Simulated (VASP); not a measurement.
A run of VASP 6.6.1 is set up as follows.

INCAR

```
SYSTEM = HfC
PREC = Accurate ; ENCUT = 600
EDIFF = 1E-6 ; ISMEAR = 0
SIGMA = 0.05 ; LREAL = .False.
LASPH = .True. ; NELM = 120
ALGO = Normal ; ISIF = 2
LWAVE = .False. ; LCHARG = .False.
GGA = PS ; NBANDS = 14
GGA_COMPAT = .False.
```

The input KPOINTS:

```
Automatic mesh
0
Gamma
  12 12 12
  0 0 0
```

POSCAR

```
HfC
1.0
    2.7615173556      0.0000000000      0.0000000000
    0.0000000000      2.7615173556      0.0000000000
    0.0000000000      0.0000000000      2.7615173556
Hf C
1 1
Direct
    0.0000000000      0.0000000000      0.0000000000
    0.5000000000      0.5000000000      0.5000000000
```

Potentials or basis: VASP PAW PBE potentials, release 64 (Hf_pv, C).

The run is started by

```bash
$ cat potpaw_PBE.64/Hf_pv/POTCAR potpaw_PBE.64/C/POTCAR > POTCAR
$ mpirun -np 1 vasp_std > vasp.out
```

Task: Predict the band gap on the k mesh.

Result: Zero (bands 7 and 8 overlap by 2.47 eV).

Task: Estimate the pressure.

Result: 30.2 GPa.

Caveat: the cell stands under pressure; the PAW data sets were made with another functional, which shifts forces and pressure a little; spin-orbit coupling is left out, which moves the levels of the heavy elements.

Timing: the PBEsol single point behind this (2 atoms in its input) took 19 s (wall time) on one MPI rank of Intel Xeon 8481C. The host was shared with other jobs.
